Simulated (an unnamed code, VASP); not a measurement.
Two plane-wave programs on La2TaO2

File INCAR:

```
ALGO = Normal
EDIFF = 1E-6
ENCUT = 700
GGA = PE
GGA_COMPAT = False
ISIF = 2
ISMEAR = 0
ISPIN = 2
LASPH = True
LCHARG = False
LMAXMIX = 6
LORBIT = 11
LREAL = False
LWAVE = False
MAGMOM = 0 0 1 0 0
NBANDS = 36
NELM = 200
PREC = Accurate
SIGMA = 0.1
```

Contents of KPOINTS:

```
k-points
0
Gamma
  6 6 2
```

POSCAR

```
La2TaO2
1.0
    3.6689314600      0.0000000000      0.0000000000
   -1.8344657300      3.1773878500      0.0000000000
    0.0000000000      0.0000000000      8.7418344100
La Ta O
2 1 2
Direct
    0.0000000000      0.0000000000      0.2101468400
    0.0000000000      0.0000000000      0.7898531600
    0.0000000000      0.0000000000      0.5000000000
    0.3333333300      0.6666666700      0.0000000000
    0.6666666700      0.3333333300      0.0000000000
```

Input for the unnamed code:

```yaml
crystal:
  lattice:
    - [3.66893146, 0.0, 0.0]
    - [-1.83446573, 3.17738785, 0.0]
    - [0.0, 0.0, 8.74183441]
  atoms:
    - { symbol: La, position: [0.0, 0.0, 0.21014684] }
    - { symbol: La, position: [0.0, 0.0, 0.78985316] }
    - { symbol: Ta, position: [0.0, 0.0, 0.5], spin: 1.0 }
    - { symbol: O, position: [0.33333333, 0.66666667, 0.0] }
    - { symbol: O, position: [0.66666667, 0.33333333, 0.0] }
basis:
  ecutwfc: 420
kpoints:
  mp_grid: { grid: [6, 6, 2] }
hamiltonian:
  xc: pbe
scf:
  occupations: { method: gaussian, width: 0.1 }
  lower_state_search: "off"
output:
  forces: true
  stress: true
  eigenvalues: true
  populations: true
magnetization:
  spin_polarized: true
```

Alike in both runs: task single point; functional PBE; k mesh 6 × 6 × 2; occupations gaussian, width 0.1 eV; collinear spin.

```csv
,VASP,unnamed code
version,VASP 6.6.1,unnamed code
potentials or method,"VASP PAW PBE potentials, release 64 (La, Ta_sv_GW, O)","scalar-relativistic, plane waves, PAW"
plane-wave cutoff (eV),700,420
valence electrons in the cell,47,47
```

```tsv
	VASP	unnamed code	unnamed code less VASP
gap on the k mesh at the Fermi level (eV)	none	none	-
pressure (GPa)	0.2	0.4	+0.15
traceless stress, the component that is largest in VASP (GPa)	1.56	1.51	-0.056
rms of the force components (eV/Å)	1.897	1.888	-0.0092
net moment per atom (μB)	0.29	0.29	+0.002
size of the moment on the site where the two differ most (μB)	0.89	0.55	-0.343
```

Site moments also hang on the region over which each program counts them. Atom by atom the forces differ by 0.009 eV/Å (rms over components). A gap of «none» marks a metal or a gap that the smearing closes.

Spin-orbit coupling is off throughout.

Cost of the runs:

|  | unnamed code | VASP |
| --- | --- | --- |
| wall time | 28 s | not given |
| run on | 1 thread | 1 core |
| processor | AMD EPYC (Zen 3) | AMD EPYC 7571 |
| launch command | `dft run input.yaml --threads 1 --pin off --max-ram 2560MiB --backend cpu --events-out ev --progress --plain --runs-dir out` | `mpirun -np 1 vasp_std > vasp.out` |

Each time is that of a single run on a shared host, so it is rough. A run may also have computed things that aren't shown. The unnamed code was a development build.
